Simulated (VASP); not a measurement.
# AcSe (Pm-3m) in VASP: further runs

Runs on AcSe. Level: PBE. Tasks: single point.

All numbers are computed with VASP 6.6.1; they aren't measurements. Logs are shortened: lines on timing, memory, paths and dates and some standing lists are left out, and cuts for length are marked.

### Step 1. The cell of the first run

The structure is cubic, space group Pm-3m (No. 221). Conventional cell: a = 3.851 Å, b = 3.851 Å, c = 3.851 Å, α = 90.00°, β = 90.00°, γ = 90.00°. Within 4.4 Å of Ac (site symmetry m-3m) lie 8 Se at 3.34 Å and 6 Ac at 3.85 Å. Within 4.4 Å of Se (site symmetry m-3m) lie 8 Ac at 3.34 Å and 6 Se at 3.85 Å.

### Step 2. Single point, PBE

Input file INCAR:

```
SYSTEM = AcSe
PREC = Accurate ; ENCUT = 520
EDIFF = 1E-6 ; ISMEAR = 0
SIGMA = 0.1 ; LREAL = .False.
LASPH = .True. ; NELM = 100
ALGO = Fast ; ISIF = 2
LWAVE = .False. ; LCHARG = .False.
GGA = PE ; NBANDS = 16
```

Input file KPOINTS:

```
regular mesh
0
Gamma
  12 12 12
  0 0 0
```

Input file POSCAR:

```
AcSe
1.0
    3.8514212280      0.0000000000      0.0000000000
    0.0000000000      3.8514212280      0.0000000000
    0.0000000000      0.0000000000      3.8514212280
Ac Se
1 1
Direct
    0.0000000000      0.0000000000      0.0000000000
    0.5000000000      0.5000000000      0.5000000000
```

Potentials or basis: VASP PAW PBE potentials, release 64 (Ac, Se).

On the command line:

```
$ cat potpaw_PBE.64/Ac/POTCAR potpaw_PBE.64/Se/POTCAR > POTCAR
$ mpirun -np 1 vasp_std > vasp.out
```

OUTCAR:

```text
SYSTEM = AcSe
   PREC = Accurate
   ENCUT = 520
   EDIFF = 1E-6
   ISMEAR = 0
   LREAL = .False.
   LASPH = .True.
   NELM = 100
   ISIF = 2
   GGA = PE

 ion  position               nearest neighbor table
   1  0.000  0.000  0.000-
   2  0.500  0.500  0.500-

  LATTYP: Found a simple cubic cell.
 ALAT       =     3.8514212280

  Lattice vectors:

 A1 = (   3.8514212280,   0.0000000000,   0.0000000000)
 A2 = (   0.0000000000,   3.8514212280,   0.0000000000)
 A3 = (   0.0000000000,   0.0000000000,   3.8514212280)

Analysis of symmetry for initial positions (statically):
=====================================================================
 Subroutine PRICEL returns:
 Original cell was already a primitive cell.

 Routine SETGRP: Setting up the symmetry group for a
 simple cubic supercell.

 Subroutine GETGRP returns: Found 48 space group operations
 (whereof 48 operations were pure point group operations)
 out of a pool of 48 trial point group operations.

The static configuration has the point symmetry O_h .

Analysis of symmetry for dynamics (positions and initial velocities):
=====================================================================
 Subroutine PRICEL returns:
 Original cell was already a primitive cell.

 Routine SETGRP: Setting up the symmetry group for a
 simple cubic supercell.

 Subroutine GETGRP returns: Found 48 space group operations
 (whereof 48 operations were pure point group operations)
 out of a pool of 48 trial point group operations.

The dynamic configuration has the point symmetry O_h .

 Subroutine INISYM returns: Found 48 space group operations
 (whereof 48 operations are pure point group operations),
 and found     1 'primitive' translations

----------------------------------------------------------------------------------------

                                     Primitive cell

  volume of cell :      57.1298

  direct lattice vectors                    reciprocal lattice vectors
     3.851421228  0.000000000  0.000000000     0.259644412  0.000000000  0.000000000
     0.000000000  3.851421228  0.000000000     0.000000000  0.259644412  0.000000000
     0.000000000  0.000000000  3.851421228     0.000000000  0.000000000  0.259644412

  length of vectors
     3.851421228  3.851421228  3.851421228     0.259644412  0.259644412  0.259644412

  position of ions in fractional coordinates (direct lattice)
     0.000000000  0.000000000  0.000000000
     0.500000000  0.500000000  0.500000000

[... 77 lines left out ...]
   LREAL  =      F    real-space projection
   EDIFFG = 0.1E-04   stopping-criterion for IOM
   NSW    =      0    number of steps for IOM
   IBRION =     -1    ionic relax: 0-MD 1-quasi-New 2-CG
   NFREE  =      0    steps in history (QN), initial steepest desc. (CG)
   ISIF   =      2    stress and relaxation
   ISYM   =      2    0-nonsym 1-usesym 2-fastsym
   POTIM  = 0.5000    time-step for ionic-motion
   TEBEG  =    0.0;   TEEND  =   0.0 temperature during run
   PSTRESS=    0.0 pullay stress
   NELECT =      17.0000    total number of electrons
   NUPDOWN=      -1.0000    fix difference up-down
   EMIN   =  10.00;   EMAX   =-10.00  energy-range for DOS
   EFERMI =   0.00;   METHOD = LEGACY
   ISMEAR =     0;   SIGMA  =   0.10  broadening in eV -4-tet -1-fermi 0-gaus
   EFERMI_NEDOS =   21; number of points for ismear=-14 and -15
   IALGO  =     68    algorithm
   IMIX   =      4    mixing-type and parameters
     AMIX     =   0.40;   BMIX     =  1.00
     AMIX_MAG =   1.60;   BMIX_MAG =  1.00
  volume/ion in A,a.u.               =      28.56       192.77
  Fermi-wavevector in a.u.,A,eV,Ry     =   1.092958  2.065391 16.252936  1.194557
  Thomas-Fermi vector in A             =   2.229234
   LORBIT       =      0    0 simple, 1 ext, 2 COOP (PROOUT), +10 PAW based schemes
   GGA     = PE    functional components
   LHFCALC =     F    Hartree Fock is set to
   AEXX    =    0.0000 exact exchange contribution
   IVDW    =     0    specifies the selected vdW correction
   LEPSILON=     F    determine dielectric tensor
   LRPA    =     F    only Hartree local field effects (RPA)
 non-spin polarized calculation
 RMM-DIIS sequential band-by-band and
 Gauss-broadening in eV      SIGMA  =   0.10
  energy-cutoff  :      520.00
  volume of cell :       57.13
 maximum number of plane-waves:      1568
 NGX is ok and might be reduce to    30
   NGX = 15   NGY = 15   NGZ = 15

 number of electron      17.0000002 magnetization

 Free energy of the ion-electron system (eV)
  ---------------------------------------------------
  ext. energy  EPLUGINS =         0.00000000
  ---------------------------------------------------
  free energy    TOTEN  =       -10.82349892 eV

  energy without entropy =      -10.81507392  energy(sigma->0) =      -10.81928642

 E-fermi :   7.6895     XC(G=0): -10.2711

 val. band max:        7.6813108206   @ k =   0.4167   0.2500   0.0000
 cond. band min:       7.7076472583   @ k =   0.4167   0.1667   0.0833
 fundamental gap:      0.0263364377
 Fermi energy:         7.6895168198

 k-point     1 :       0.0000    0.0000    0.0000
  band No.  band energies     occupation
      1     -28.2349      2.00000
      2      -7.6572      2.00000
      3      -7.6572      2.00000
      4      -7.6572      2.00000
      5      -6.4329      2.00000
      6       5.2913      2.00000
[... 433 lines left out ...]
      3      -8.3411      2.00000
      4      -7.4542      2.00000
      5      -5.5818      2.00000
      6       3.1431      2.00000
[... 8 lines left out ...]
     15      12.1020      0.00000
     16      12.5523      0.00000

 [... further k-points ...]

------------------------ aborting loop because EDIFF is reached ----------------------------------------

  FORCE on cell =-STRESS in cart. coord.  units (eV):
  Direction    XX          YY          ZZ          XY          YZ          ZX
  --------------------------------------------------------------------------------------
  -------------------------------------------------------------------------------------
  Total       -0.0669941     -0.0669941     -0.0669941     -0.0000000     -0.0000000      0.0000000
  in kB       -1.8788161     -1.8788161     -1.8788161     -0.0000000     -0.0000000      0.0000000
  external PRESSURE =      -1.8788161 kB  Pullay stress =       0.0000000 kB

 VOLUME and BASIS-vectors are now :
 -----------------------------------------------------------------------------
  energy-cutoff  :      520.00
  volume of cell :       57.13
      direct lattice vectors                 reciprocal lattice vectors
     3.851421228  0.000000000  0.000000000     0.259644412  0.000000000  0.000000000
     0.000000000  3.851421228  0.000000000     0.000000000  0.259644412  0.000000000
     0.000000000  0.000000000  3.851421228     0.000000000  0.000000000  0.259644412

 POSITION                                       TOTAL-FORCE (eV/Angst)
 -----------------------------------------------------------------------------------
      0.00000      0.00000      0.00000         0.000000      0.000000      0.000000
      1.92571      1.92571      1.92571         0.000000      0.000000      0.000000
 -----------------------------------------------------------------------------------
    total drift:                                0.000000     -0.000000     -0.000000

  FREE ENERGIE OF THE ION-ELECTRON SYSTEM (eV)
  ---------------------------------------------------
  free  energy   TOTEN  =       -10.8234989170 eV

  energy  without entropy=      -10.8150739179  energy(sigma->0) =      -10.81928642
```

OSZICAR:

```text
N       E                     dE             d eps       ncg     rms          rms(c)
DAV:   1     0.129249175746E+03    0.12925E+03   -0.64011E+03  2688   0.929E+02
DAV:   2     0.237113098605E+01   -0.12688E+03   -0.12033E+03  2832   0.219E+02
DAV:   3    -0.102906503664E+02   -0.12662E+02   -0.12384E+02  4312   0.739E+01
DAV:   4    -0.109042343623E+02   -0.61358E+00   -0.61219E+00  4336   0.159E+01
DAV:   5    -0.109161382296E+02   -0.11904E-01   -0.11899E-01  4168   0.165E+00    0.109E+01
RMM:   6    -0.108322813465E+02    0.83857E-01   -0.15403E-01  3584   0.187E+00    0.699E+00
RMM:   7    -0.108289228234E+02    0.33585E-02   -0.21211E-01  3991   0.228E+00    0.771E-01
RMM:   8    -0.108227824297E+02    0.61404E-02   -0.32779E-02  3708   0.111E+00    0.133E-01
RMM:   9    -0.108232909192E+02   -0.50849E-03   -0.64083E-03  4442   0.497E-01    0.839E-02
RMM:  10    -0.108234390018E+02   -0.14808E-03   -0.19605E-03  4430   0.202E-01    0.892E-02
RMM:  11    -0.108234467025E+02   -0.77006E-05   -0.84010E-04  4395   0.142E-01    0.154E-02
RMM:  12    -0.108234712952E+02   -0.24593E-04   -0.32952E-04  4484   0.714E-02    0.247E-02
RMM:  13    -0.108234826998E+02   -0.11405E-04   -0.14202E-04  4461   0.422E-02    0.172E-02
RMM:  14    -0.108234893798E+02   -0.66800E-05   -0.81417E-05  4295   0.332E-02    0.311E-03
RMM:  15    -0.108234945950E+02   -0.52152E-05   -0.44356E-05  3898   0.237E-02    0.961E-03
RMM:  16    -0.108235009016E+02   -0.63066E-05   -0.33214E-05  3787   0.234E-02    0.225E-02
RMM:  17    -0.108234982558E+02    0.26458E-05   -0.14001E-05  3627   0.203E-02    0.509E-03
RMM:  18    -0.108234989170E+02   -0.66119E-06   -0.86798E-06  3277   0.147E-02
   1 F= -.10823499E+02 E0= -.10819286E+02  d E =-.842500E-02
```

Run time: 70 s. Hardware: 1 thread of Intel Xeon 6975P-C (Granite Rapids), shared host; peak memory 0.24 GiB.

Results:

```
Free energy            : -10.8235 eV
Pressure               : -0.2 GPa
Band gap on the k mesh : zero (an odd number of electrons rules out a gap without spin polarisation)
```

Caveat: spin-orbit coupling is left out, which moves the levels of the heavy elements; an odd number of electrons without spin polarisation forces a metal; a magnetic or distorted state may lie lower.

### Step 3. Single point, PBE

This run uses another cell than the first one, of 30.99 Å³/atom.

Input file INCAR:

```
SYSTEM = AcSe
  PREC = Accurate
  ENCUT = 520
  EDIFF = 1E-6
  ISMEAR = 0
  SIGMA = 0.1
  LREAL = .False.
  LASPH = .True.
  NELM = 100
  ALGO = Normal
  ISIF = 2
  LWAVE = .False.
  LCHARG = .False.
  GGA = PE
  NBANDS = 16
```

Input file KPOINTS:

```
regular mesh
0
Gamma
  6 6 6
  0 0 0
```

Input file POSCAR:

```
AcSe
1.0
    3.9576530959      0.0000000000      0.0000000000
    0.0000000000      3.9576530959      0.0000000000
    0.0000000000      0.0000000000      3.9576530959
Ac Se
1 1
Direct
    0.0000000000      0.0000000000      0.0000000000
    0.5000000000      0.5000000000      0.5000000000
```

Potentials or basis: VASP PAW PBE potentials, release 64 (Ac, Se).

On the command line:

```
$ cat potpaw_PBE.64/Ac/POTCAR potpaw_PBE.64/Se/POTCAR > POTCAR
$ mpirun -np 1 vasp_std > vasp.out
```

OUTCAR:

```text
SYSTEM = AcSe
   PREC = Accurate
   ENCUT = 520
   EDIFF = 1E-6
   ISMEAR = 0
   LREAL = .False.
   LASPH = .True.
   NELM = 100
   ISIF = 2
   GGA = PE

 ion  position               nearest neighbor table
   1  0.000  0.000  0.000-
   2  0.500  0.500  0.500-

  LATTYP: Found a simple cubic cell.
 ALAT       =     3.9576530959

  Lattice vectors:

 A1 = (   3.9576530959,   0.0000000000,   0.0000000000)
 A2 = (   0.0000000000,   3.9576530959,   0.0000000000)
 A3 = (   0.0000000000,   0.0000000000,   3.9576530959)

Analysis of symmetry for initial positions (statically):
=====================================================================
 Subroutine PRICEL returns:
 Original cell was already a primitive cell.

 Routine SETGRP: Setting up the symmetry group for a
 simple cubic supercell.

 Subroutine GETGRP returns: Found 48 space group operations
 (whereof 48 operations were pure point group operations)
 out of a pool of 48 trial point group operations.

The static configuration has the point symmetry O_h .

Analysis of symmetry for dynamics (positions and initial velocities):
=====================================================================
 Subroutine PRICEL returns:
 Original cell was already a primitive cell.

 Routine SETGRP: Setting up the symmetry group for a
 simple cubic supercell.

 Subroutine GETGRP returns: Found 48 space group operations
 (whereof 48 operations were pure point group operations)
 out of a pool of 48 trial point group operations.

The dynamic configuration has the point symmetry O_h .

 Subroutine INISYM returns: Found 48 space group operations
 (whereof 48 operations are pure point group operations),
 and found     1 'primitive' translations

----------------------------------------------------------------------------------------

                                     Primitive cell

  volume of cell :      61.9888

[... 100 lines left out ...]
   IALGO  =     38    algorithm
   IMIX   =      4    mixing-type and parameters
     AMIX     =   0.40;   BMIX     =  1.00
     AMIX_MAG =   1.60;   BMIX_MAG =  1.00
  volume/ion in A,a.u.               =      30.99       209.16
  Fermi-wavevector in a.u.,A,eV,Ry     =   1.063621  2.009952 15.392119  1.131289
  Thomas-Fermi vector in A             =   2.199112
   LORBIT       =      0    0 simple, 1 ext, 2 COOP (PROOUT), +10 PAW based schemes
   GGA     = PE    functional components
   LHFCALC =     F    Hartree Fock is set to
   AEXX    =    0.0000 exact exchange contribution
   IVDW    =     0    specifies the selected vdW correction
   LEPSILON=     F    determine dielectric tensor
   LRPA    =     F    only Hartree local field effects (RPA)
 non-spin polarized calculation
 Gauss-broadening in eV      SIGMA  =   0.10
  energy-cutoff  :      520.00
  volume of cell :       61.99
 maximum number of plane-waves:      1743
 NGX is ok and might be reduce to    30
   NGX = 15   NGY = 15   NGZ = 15

 number of electron      16.9999997 magnetization

 Free energy of the ion-electron system (eV)
  ---------------------------------------------------
  ext. energy  EPLUGINS =         0.00000000
  ---------------------------------------------------
  free energy    TOTEN  =       -10.73386953 eV

  energy without entropy =      -10.72813141  energy(sigma->0) =      -10.73100047

 E-fermi :   6.9761     XC(G=0):  -9.8998

 val. band max:        6.8760280456   @ k =   0.5000   0.1667   0.0000
 cond. band min:       7.0509331702   @ k =   0.5000   0.3333   0.1667
 fundamental gap:      0.1749051246
 Fermi energy:         6.9761016261

 k-point     1 :       0.0000    0.0000    0.0000
  band No.  band energies     occupation
      1     -29.1838      2.00000
      2      -8.6218      2.00000
      3      -8.6218      2.00000
      4      -8.6218      2.00000
      5      -6.9040      2.00000
      6       4.5537      2.00000
[... 357 lines left out ...]
      3      -9.1635      2.00000
      4      -9.1635      2.00000
      5      -6.0695      2.00000
      6       1.8309      2.00000
[... 8 lines left out ...]
     15      11.9580      0.00000
     16      12.2574      0.00000

------------------------ aborting loop because EDIFF is reached ----------------------------------------

  FORCE on cell =-STRESS in cart. coord.  units (eV):
  Direction    XX          YY          ZZ          XY          YZ          ZX
  --------------------------------------------------------------------------------------
  -------------------------------------------------------------------------------------
  Total       -1.5558517     -1.5558517     -1.5558517     -0.0000000      0.0000000     -0.0000000
  in kB      -40.2129211    -40.2129211    -40.2129211     -0.0000000      0.0000000     -0.0000000
  external PRESSURE =     -40.2129211 kB  Pullay stress =       0.0000000 kB

 VOLUME and BASIS-vectors are now :
 -----------------------------------------------------------------------------
  energy-cutoff  :      520.00
  volume of cell :       61.99
      direct lattice vectors                 reciprocal lattice vectors
     3.957653096  0.000000000  0.000000000     0.252675001  0.000000000  0.000000000
     0.000000000  3.957653096  0.000000000     0.000000000  0.252675001  0.000000000
     0.000000000  0.000000000  3.957653096     0.000000000  0.000000000  0.252675001

 POSITION                                       TOTAL-FORCE (eV/Angst)
 -----------------------------------------------------------------------------------
      0.00000      0.00000      0.00000         0.000000      0.000000      0.000000
      1.97883      1.97883      1.97883         0.000000      0.000000      0.000000
 -----------------------------------------------------------------------------------
    total drift:                                0.000000     -0.000000     -0.000000

  FREE ENERGIE OF THE ION-ELECTRON SYSTEM (eV)
  ---------------------------------------------------
  free  energy   TOTEN  =       -10.7338695257 eV

  energy  without entropy=      -10.7281314071  energy(sigma->0) =      -10.73100047
```

OSZICAR:

```text
N       E                     dE             d eps       ncg     rms          rms(c)
DAV:   1     0.123430796913E+03    0.12343E+03   -0.64146E+03   640   0.922E+02
DAV:   2     0.416508252839E+01   -0.11927E+03   -0.11358E+03   656   0.216E+02
DAV:   3    -0.101353583480E+02   -0.14300E+02   -0.13318E+02  1032   0.744E+01
DAV:   4    -0.108320356141E+02   -0.69668E+00   -0.69459E+00  1072   0.161E+01
DAV:   5    -0.108490300489E+02   -0.16994E-01   -0.16991E-01   992   0.204E+00    0.940E+00
DAV:   6    -0.107402056393E+02    0.10882E+00   -0.21197E-01   888   0.232E+00    0.615E+00
DAV:   7    -0.107372664953E+02    0.29391E-02   -0.18453E-01  1128   0.231E+00    0.116E+00
DAV:   8    -0.107338042637E+02    0.34622E-02   -0.27649E-02   848   0.840E-01    0.129E-01
DAV:   9    -0.107338420019E+02   -0.37738E-04   -0.23464E-03   888   0.344E-01    0.711E-02
DAV:  10    -0.107338703392E+02   -0.28337E-04   -0.16008E-04   904   0.842E-02    0.385E-02
DAV:  11    -0.107338740361E+02   -0.36969E-05   -0.83108E-05   952   0.483E-02    0.196E-02
DAV:  12    -0.107338703538E+02    0.36823E-05   -0.88783E-06   864   0.221E-02    0.101E-02
DAV:  13    -0.107338695257E+02    0.82812E-06   -0.18162E-06   840   0.770E-03
   1 F= -.10733870E+02 E0= -.10731000E+02  d E =-.573812E-02
```

stdout:

```text
POSCAR found type information on POSCAR AcSe
 POSCAR found :  2 types and       2 ions
 scaLAPACK will be used
 LDA part: xc-table for (Slater+PW92), standard interpolation
 POSCAR, INCAR and KPOINTS ok, starting setup
 FFT: planning ... GRIDC
 FFT: planning ... GRID_SOFT
 FFT: planning ... GRID
 WAVECAR not read
 entering main loop
```

Run time: 16 s. Hardware: 1 thread of Intel Xeon 6975P-C (Granite Rapids), shared host; peak memory 0.18 GiB.

What came out:

```
Free energy            : -10.7339 eV
Pressure               : -4.0 GPa
Band gap on the k mesh : zero (an odd number of electrons rules out a gap without spin polarisation)
```

Levels at points of the mesh, in eV from the Fermi level:
| k point | band 7 | band 8 | band 9 | band 10 | band 11 | band 12 |
| --- | --- | --- | --- | --- | --- | --- |
| (0.00, 0.00, 0.00) | -2.42 | -2.42 | -1.31 | -1.31 | -0.23 | 3.95 |
| (0.50, 0.00, 0.00) | -3.00 | -3.00 | -0.39 | 2.03 | 3.32 | 3.47 |
| (0.50, 0.50, 0.00) | -3.80 | -2.31 | -1.09 | 0.68 | 1.68 | 1.68 |
| (0.50, 0.50, 0.50) | -5.15 | -5.15 | 3.57 | 3.57 | 3.57 | 4.65 |

Caveat: the cell stands under tension; spin-orbit coupling is left out, which moves the levels of the heavy elements; an odd number of electrons without spin polarisation forces a metal; a magnetic or distorted state may lie lower.

The gap in the log of VASP goes by the Fermi energy; the results here count the filled bands.